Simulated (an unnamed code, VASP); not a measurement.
## Two plane-wave programs on Zr4GePd

```
Zr Ge Pd
1.0
     6.47170    0.00000    0.00000
     0.00000    6.47170    0.00000
     0.00000    0.00000    4.47970
Zr Ge Pd
4 1 1
Direct
  0.27660 0.27660 0.50000
  0.72340 0.72340 0.50000
  0.72340 0.27660 0.50000
  0.27660 0.72340 0.50000
  0.00000 0.00000 0.50000
  0.00000 0.00000 0.00000
```

Alike in both runs: functional PBE; k mesh 6 × 6 × 8; occupations gaussian, width 0.1 eV; no spin polarisation.

The unnamed code relaxed the structure, and its values are those at the end. VASP's run is a single point on that final structure, the one shown.

|  | VASP | unnamed code |
| --- | --- | --- |
| version | VASP 6.6.1 | unnamed code |
| potentials or method | VASP PAW PBE potentials, release 64 (Zr_sv, Ge_d, Pd) | scalar-relativistic, plane waves, PAW |
| plane-wave cutoff (eV) | 620 | 420 |
| valence electrons in the cell | 72 | 80 |

```csv
,VASP,unnamed code,unnamed code less VASP
gap on the k mesh at the Fermi level (eV),none,none,-
pressure (GPa),0.1,0.0,-0.09
rms of the force components (eV/Å),0.004,0.002,-0.0021
```

A gap of «none» marks a metal or a gap that the smearing closes. With one functional, cell and mesh, what is left measures potentials, basis and numerics. VASP's potentials hold 72 valence electrons a cell and the unnamed code's 80, so a difference there can come from the potentials and not from the codes.

Run times:

- unnamed code: 220 s of wall time on 1 thread of an AMD EPYC (Zen 3), started by `dft run input.yaml --threads 1 --pin off --max-ram 2560MiB --backend cpu --events-out ev --progress --plain --runs-dir out`.

Each run was timed once on a shared host, so it is rough. The unnamed code's time covers its whole relaxation, of 4 steps. The unnamed code was a development build. These times show the scale of the cost.
